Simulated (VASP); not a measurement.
# Al4O in VASP: a series of runs

The runs below take Al4O through single point, with PBE.

All numbers are computed with VASP 6.6.1; they aren't measurements. Logs are shortened: lines on timing, memory, paths and dates and some standing lists are left out, and cuts for length are marked.

## Step 1: The cell of the first run

The cell holds a slab with vacuum, 5 atoms: a = 2.857 Å, b = 4.040 Å, c = 19.743 Å, α = 90.00°, β = 90.00°, γ = 90.00°.

## Step 2: Single point, PBE

File INCAR:

```
SYSTEM = Al4O
ALGO = Normal
DIPOL = 0.5 0.5 0.349
EDIFF = 1E-6
ENCUT = 520
GGA = PE
GGA_COMPAT = .False.
IDIPOL = 3
ISIF = 2
ISMEAR = 0
LASPH = .True.
LCHARG = .False.
LDIPOL = .True.
LREAL = .False.
LWAVE = .False.
NBANDS = 17
NELM = 120
NELMDL = -8
PREC = Accurate
SIGMA = 0.1
```

File KPOINTS:

```
k-points
0
Gamma
  9 7 1
  0 0 0
```

File POSCAR:

```
Al4O
1.0
    2.8567582918      0.0000000000      0.0000000000
    0.0000000000      4.0400663207      0.0000000000
    0.0000000000      0.0000000000     19.7432786975
Al O
4 1
Direct
    0.5000000000      0.5000000000      0.2026005944
    0.0000000000      0.0000000000      0.2749482105
    0.5000000000      0.5000000000      0.3495466415
    0.0000000000      0.0000000000      0.4175232910
    0.0000000000      0.0000000000      0.5018576544
```

Potentials or basis: VASP PAW PBE potentials, release 64 (Al, O).

Launch:

```sh
$ cat potpaw_PBE.64/Al/POTCAR potpaw_PBE.64/O/POTCAR > POTCAR
$ mpirun -np 1 vasp_std > vasp.out
```

OUTCAR:

```text
SYSTEM = Al4O
   EDIFF = 1E-6
   ENCUT = 520
   GGA = PE
   ISIF = 2
   ISMEAR = 0
   LASPH = .True.
   LREAL = .False.
   NELM = 120
   NELMDL = -8
   PREC = Accurate

 ion  position               nearest neighbor table
   1  0.500  0.500  0.203-   2 2.86   2 2.86   2 2.86   2 2.86   3 2.90
   2  0.000  0.000  0.275-   4 2.81   1 2.86   1 2.86   1 2.86   1 2.86   3 2.88   3 2.88   3 2.88
                             3 2.88
   3  0.500  0.500  0.350-   4 2.81   4 2.81   4 2.81   4 2.81   2 2.88   2 2.88   2 2.88   2 2.88
                             1 2.90
   4  0.000  0.000  0.418-   5 1.67   3 2.81   3 2.81   3 2.81   3 2.81   2 2.81
   5  0.000  0.000  0.502-   4 1.67

  LATTYP: Found a simple orthorhombic cell.
 ALAT       =     2.8567582918
 B/A-ratio  =     1.4142135624
 C/A-ratio  =     6.9110777605

  Lattice vectors:

 A1 = (   2.8567582918,   0.0000000000,   0.0000000000)
 A2 = (   0.0000000000,   4.0400663207,   0.0000000000)
 A3 = (   0.0000000000,   0.0000000000,  19.7432786975)

Analysis of symmetry for initial positions (statically):
=====================================================================
 Subroutine PRICEL returns:
 Original cell was already a primitive cell.

 Routine SETGRP: Setting up the symmetry group for a
 simple orthorhombic supercell.

 Subroutine GETGRP returns: Found  4 space group operations
 (whereof  4 operations were pure point group operations)
 out of a pool of  8 trial point group operations.

The static configuration has the point symmetry C_2v.

Analysis of symmetry for dynamics (positions and initial velocities):
=====================================================================
 Subroutine PRICEL returns:
 Original cell was already a primitive cell.

 Routine SETGRP: Setting up the symmetry group for a
 simple orthorhombic supercell.

 Subroutine GETGRP returns: Found  4 space group operations
 (whereof  4 operations were pure point group operations)
 out of a pool of  8 trial point group operations.

The dynamic configuration has the point symmetry C_2v.

 Subroutine INISYM returns: Found  4 space group operations
 (whereof  4 operations are pure point group operations),
 and found     1 'primitive' translations

----------------------------------------------------------------------------------------

                                     Primitive cell

  volume of cell :     227.8669

  direct lattice vectors                    reciprocal lattice vectors
     2.856758292  0.000000000  0.000000000     0.350047116  0.000000000  0.000000000
     0.000000000  4.040066321  0.000000000     0.000000000  0.247520689  0.000000000
     0.000000000  0.000000000 19.743278697     0.000000000  0.000000000  0.050650149

  length of vectors
     2.856758292  4.040066321 19.743278697     0.350047116  0.247520689  0.050650149

  position of ions in fractional coordinates (direct lattice)
     0.500000000  0.500000000  0.202600594
     0.000000000  0.000000000  0.274948210
     0.500000000  0.500000000  0.349546641
     0.000000000  0.000000000  0.417523291
     0.000000000  0.000000000  0.501857654

  ion indices of the primitive-cell ions
   primitive index   ion index
                 1           1
                 2           2
                 3           3
                 4           4
                 5           5

----------------------------------------------------------------------------------------

 KPOINTS: k-points

Automatic generation of k-mesh.
 Grid dimensions read from file:
 generate k-points for:    9    7    1

 Generating k-lattice:

  Cartesian coordinates                     Fractional coordinates (reciprocal lattice)
     0.038894124  0.000000000  0.000000000     0.111111111  0.000000000  0.000000000
     0.000000000  0.035360098  0.000000000     0.000000000  0.142857143  0.000000000
     0.000000000  0.000000000  0.050650149     0.000000000  0.000000000  1.000000000

  Length of vectors
     0.038894124  0.035360098  0.050650149

  Shift w.r.t. Gamma in fractional coordinates (k-lattice)
     0.000000000  0.000000000  0.000000000

 Subroutine IBZKPT returns following result:
 ===========================================

 Found     20 irreducible k-points:

 Following reciprocal coordinates:
            Coordinates               Weight
  0.000000  0.000000  0.000000      1.000000
  0.111111  0.000000  0.000000      2.000000
  0.222222  0.000000  0.000000      2.000000
  0.333333  0.000000  0.000000      2.000000
  0.444444  0.000000  0.000000      2.000000
  0.000000  0.142857  0.000000      2.000000
[... 12 lines left out ...]
  0.333333  0.428571  0.000000      4.000000
  0.444444  0.428571  0.000000      4.000000
   k-points           NKPTS =     20   k-points in BZ     NKDIM =     20   number of bands    NBANDS=     17
   number of dos      NEDOS =    301   number of ions     NIONS =      5
   total plane-waves  NPLWV = 108000
   dimension x,y,z NGX =    24 NGY =   30 NGZ =  150
   dimension x,y,z NGXF=    48 NGYF=   60 NGZF=  300
   ions per type =               4   1
   NGX,Y,Z   is equivalent  to a cutoff of  13.97, 12.34, 12.63 a.u.
   NGXF,Y,Z  is equivalent  to a cutoff of  27.93, 24.69, 25.26 a.u.
 SYSTEM =  Al4O
   PREC   = accura    normal or accurate (medium, high low for compatibility)
   ISTART =      0    job   : 0-new  1-cont  2-samecut
   ICHARG =      2    charge: 1-file 2-atom 10-const
   ISPIN  =      1    spin polarized calculation?
   LNONCOLLINEAR =      F non collinear calculations
   LSORBIT =      F    spin-orbit coupling
   LASPH  =      T    aspherical Exc in radial PAW
   ENCUT  =  520.0 eV  38.22 Ry    6.18 a.u.   5.31  7.51 36.71*2*pi/ulx,y,z
   NELM   =    120;   NELMIN=  2; NELMDL= -8     # of ELM steps
   EDIFF  = 0.1E-05   stopping-criterion for ELM
   LREAL  =      F    real-space projection
   EDIFFG = 0.1E-04   stopping-criterion for IOM
   NSW    =      0    number of steps for IOM
   IBRION =     -1    ionic relax: 0-MD 1-quasi-New 2-CG
   NFREE  =      0    steps in history (QN), initial steepest desc. (CG)
   ISIF   =      2    stress and relaxation
   ISYM   =      2    0-nonsym 1-usesym 2-fastsym
   POTIM  = 0.5000    time-step for ionic-motion
   TEBEG  =    0.0;   TEEND  =   0.0 temperature during run
   PSTRESS=    0.0 pullay stress
   NELECT =      18.0000    total number of electrons
   NUPDOWN=      -1.0000    fix difference up-down
   EMIN   =  10.00;   EMAX   =-10.00  energy-range for DOS
   EFERMI =   0.00;   METHOD = LEGACY
   ISMEAR =     0;   SIGMA  =   0.10  broadening in eV -4-tet -1-fermi 0-gaus
   EFERMI_NEDOS =   21; number of points for ismear=-14 and -15
   IALGO  =     38    algorithm
   IMIX   =      4    mixing-type and parameters
     AMIX     =   0.40;   BMIX     =  1.00
     AMIX_MAG =   1.60;   BMIX_MAG =  1.00
  volume/ion in A,a.u.               =      45.57       307.54
  Fermi-wavevector in a.u.,A,eV,Ry     =   0.702434  1.327407  6.713290  0.493413
  Thomas-Fermi vector in A             =   1.787132
   LORBIT       =      0    0 simple, 1 ext, 2 COOP (PROOUT), +10 PAW based schemes
   GGA     = PE    functional components
   LHFCALC =     F    Hartree Fock is set to
   AEXX    =    0.0000 exact exchange contribution
   IVDW    =     0    specifies the selected vdW correction
   LEPSILON=     F    determine dielectric tensor
   LRPA    =     F    only Hartree local field effects (RPA)
 non-spin polarized calculation
 Gauss-broadening in eV      SIGMA  =   0.10
  energy-cutoff  :      520.00
  volume of cell :      227.87
 maximum number of plane-waves:      6163
 NGX is ok and might be reduce to    24
   NGX = 11   NGY = 15   NGZ = 73

 number of electron      17.9999997 magnetization

 dipolmoment           0.000000      0.000000      0.360195 electrons x Angstroem

 Free energy of the ion-electron system (eV)
  ---------------------------------------------------
  ext. energy  EPLUGINS =         0.00000000
  ---------------------------------------------------
  free energy    TOTEN  =       -19.19919012 eV

  energy without entropy =      -19.18413572  energy(sigma->0) =      -19.19166292

 E-fermi :  -2.2221     XC(G=0):  -4.3358

 val. band max:       -2.2266199014   @ k =   0.3333   0.0000   0.0000
 cond. band min:      -2.1850010272   @ k =   0.0000   0.4286   0.0000
 fundamental gap:      0.0416188741
 Fermi energy:        -2.2221076730

 k-point     1 :       0.0000    0.0000    0.0000
  band No.  band energies     occupation
      1     -18.4652      2.00000
      2     -12.3447      2.00000
      3      -9.7183      2.00000
      4      -6.2017      2.00000
      5      -4.2878      2.00000
      6      -4.0527      2.00000
[... 9 lines left out ...]
     16       3.7491      0.00000
     17       4.2708      0.00000

 k-point     2 :       0.1111    0.0000    0.0000
  band No.  band energies     occupation
      1     -18.4200      2.00000
      2     -12.1233      2.00000
      3      -9.5029      2.00000
      4      -6.0103      2.00000
      5      -4.0903      2.00000
      6      -3.9555      2.00000
[... 9 lines left out ...]
     16       3.2651      0.00000
     17       3.9212      0.00000

 k-point     3 :       0.2222    0.0000    0.0000
  band No.  band energies     occupation
      1     -18.3027      2.00000
      2     -11.4614      2.00000
      3      -8.8606      2.00000
      4      -5.4639      2.00000
      5      -3.7035      2.00000
      6      -3.5167      2.00000
[... 312 lines left out ...]
 k-point    19 :       0.3333    0.4286    0.0000
  band No.  band energies     occupation
      1     -18.1448      2.00000
      2      -8.7594      2.00000
      3      -7.5505      2.00000
      4      -6.2348      2.00000
      5      -5.1926      2.00000
      6      -3.8443      2.00000
[... 9 lines left out ...]
     16       3.1903      0.00000
     17       3.4941      0.00000

 k-point    20 :       0.4444    0.4286    0.0000
  band No.  band energies     occupation
      1     -18.0531      2.00000
      2      -7.2656      2.00000
      3      -6.1023      2.00000
      4      -5.4045      2.00000
      5      -4.9172      2.00000
      6      -4.3581      2.00000
[... 9 lines left out ...]
     16       2.9497      0.00000
     17       3.1341      0.00000

------------------------ aborting loop because EDIFF is reached ----------------------------------------

 vacuum level on the upper side and lower side of the slab       (xc-potential included)         2.654        -2.777

  FORCE on cell =-STRESS in cart. coord.  units (eV):
  Direction    XX          YY          ZZ          XY          YZ          ZX
  --------------------------------------------------------------------------------------
  -------------------------------------------------------------------------------------
  Total       -1.9491376      1.0064862     -0.6052205      0.0000000      0.0000000      0.0000000
  in kB      -13.7047718      7.0768033     -4.2554252      0.0000000      0.0000000      0.0000000
  external PRESSURE =      -3.6277979 kB  Pullay stress =       0.0000000 kB

 VOLUME and BASIS-vectors are now :
 -----------------------------------------------------------------------------
  energy-cutoff  :      520.00
  volume of cell :      227.87
      direct lattice vectors                 reciprocal lattice vectors
     2.856758292  0.000000000  0.000000000     0.350047116  0.000000000  0.000000000
     0.000000000  4.040066321  0.000000000     0.000000000  0.247520689  0.000000000
     0.000000000  0.000000000 19.743278697     0.000000000  0.000000000  0.050650149

 POSITION                                       TOTAL-FORCE (eV/Angst)
 -----------------------------------------------------------------------------------
      1.42838      2.02003      4.00000         0.000000      0.000000      0.441260
      0.00000      0.00000      5.42838         0.000000      0.000000     -0.288013
      1.42838      2.02003      6.90120         0.000000      0.000000     -0.245401
      0.00000      0.00000      8.24328         0.000000      0.000000      0.031814
      0.00000      0.00000      9.90832         0.000000      0.000000      0.060341
 -----------------------------------------------------------------------------------
    total drift:                                0.000000      0.000000     -0.000061

  FREE ENERGIE OF THE ION-ELECTRON SYSTEM (eV)
  ---------------------------------------------------
  free  energy   TOTEN  =       -19.1991901190 eV

  energy  without entropy=      -19.1841357229  energy(sigma->0) =      -19.19166292

 vacuum level on the upper side and lower side of the slab         7.265         1.617
```

It took 4.3 min on 1 thread of Intel Xeon (Emerald Rapids), shared host; peak memory 0.33 GiB.

What came out:

```yaml
Free_energy: -19.1992 eV
Largest_force: 0.441 eV/Å
Band_gap_on_the_k_mesh: zero (bands 9 and 10 overlap by 0.83 eV)
```

Forces in eV/Å, atoms in the order of the input:
```
Al   0.000  0.000  0.441
Al   0.000  0.000 -0.288
Al   0.000  0.000 -0.245
Al   0.000  0.000  0.032
O    0.000  0.000  0.060
```

## Step 3: Single point, PBE

File INCAR:

```
SYSTEM = Al4O
PREC     = Accurate       ! precision mode
ENCUT    = 520            ! plane-wave cutoff, eV
EDIFF    = 1E-6           ! SCF threshold, eV
ISMEAR   = 0              ! smearing method
SIGMA    = 0.1            ! smearing width, eV
LREAL    = .FALSE.        ! projectors in reciprocal space
LASPH    = .TRUE.         ! aspherical terms in the spheres
NELM     = 120            ! most SCF steps
ALGO     = Normal         ! electronic algorithm
ISIF     = 2              ! what is computed and relaxed
LWAVE    = .FALSE.        ! write WAVECAR
LCHARG   = .FALSE.        ! write CHGCAR
LDIPOL   = .TRUE.       
IDIPOL   = 3            
DIPOL    = 0.5 0.5 0.342
GGA      = PE             ! functional
NBANDS   = 17             ! bands
GGA_COMPAT= .FALSE.      
NELMDL   = -8
```

File KPOINTS:

```
regular mesh
0
G
  9 7 1
  0 0 0
```

POSCAR: that of step 2 with these lines changed.

```diff
@@ -12,2 +12,2 @@
     0.0000000000      0.0000000000      0.4175232910
-    0.0000000000      0.0000000000      0.5018576544
+    0.5000000000      0.0000000000      0.4645072532
```

Potentials or basis: VASP PAW PBE potentials, release 64 (Al, O).

Launch:

```sh
$ cat potpaw_PBE.64/Al/POTCAR potpaw_PBE.64/O/POTCAR > POTCAR
$ mpirun -np 1 vasp_std > vasp.out
```

Wall time 4 min (1 thread of Intel Xeon 8481C, shared host); peak memory 0.34 GiB.

It converged, with:

- Free energy: -22.3901 eV
- Largest force: 0.703 eV/Å
- Band gap on the k mesh: zero (bands 9 and 10 overlap by 0.87 eV)

Forces in eV/Å, atoms in the order of the input:
```
Al   0.000  0.000  0.354
Al   0.000  0.000 -0.134
Al   0.000  0.000 -0.703
Al   0.000  0.000  0.460
O    0.000  0.000  0.022
```

Levels at points of the mesh, in eV from the Fermi level:
```csv
k point,band 6,band 7,band 8,band 9,band 10,band 11,band 12,band 13
"(0.00, 0.00, 0.00)",-3.66,-2.39,-1.64,-0.31,0.52,1.03,2.94,4.07
```

The gap in the log of VASP goes by the Fermi energy; the results here count the filled bands.